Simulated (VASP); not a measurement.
The system is Se.

```
Se
1.0
     0.00000    3.08783    3.08783
     3.08783    0.00000    3.08783
     3.08783    3.08783    0.00000
Se
2
Direct
  0.12500 0.12500 0.12500
  0.87500 0.87500 0.87500
```

This isn't the form of Se at room conditions, which is trigonal, of chains.

- Program: VASP 6.6.1
- Task: relaxation of cell and atoms
- Functional: r2SCAN
- Potentials or basis: VASP PAW PBE potentials, release 64 (Se)
- Cutoff: 600 eV
- k mesh: 9 × 9 × 9
- Occupations: fermi-dirac, width 0.1 eV
- Spin: no spin polarisation

At the start: pressure 2.5 GPa; volume 29.44 Å³/atom.

Q: Where does the relaxation end?

A: Over 3 steps the energy falls by 12.3 meV/atom and the volume is 31.06 Å³/atom (+5.5 %); space group Fd-3m (No. 227, to 0.1 Å) before and after.

The path:
```csv
step,energy change (eV),largest force (eV/Å),pressure (GPa),volume (Å³)
1,0.0000,0.0000,2.54,58.88
2,-0.0233,0.0000,-0.55,62.95
3,-0.0247,0.0000,0.02,62.13
```

Final structure:
```cif
data_structure
_symmetry_space_group_name_H-M 'P 1'
_symmetry_Int_Tables_number 1
_cell_length_a 4.4456
_cell_length_b 4.4456
_cell_length_c 4.4456
_cell_angle_alpha 60.000
_cell_angle_beta 60.000
_cell_angle_gamma 60.000
_cell_volume 62.13
loop_
_atom_site_label
_atom_site_type_symbol
_atom_site_fract_x
_atom_site_fract_y
_atom_site_fract_z
_atom_site_occupancy
Se1 Se 0.12500 0.12500 0.12500 1
Se2 Se 0.87500 0.87500 0.87500 1
```

Caveat: the PAW data sets were made with another functional, which shifts forces and pressure a little.

Run time: the r2SCAN cell relaxation behind this (2 atoms in its input) took 1.7 min of wall time on one MPI rank of Intel Xeon 6975P-C (Granite Rapids). Launch command: `mpirun -np 1 vasp_std > vasp.out`. The host was shared with other jobs.
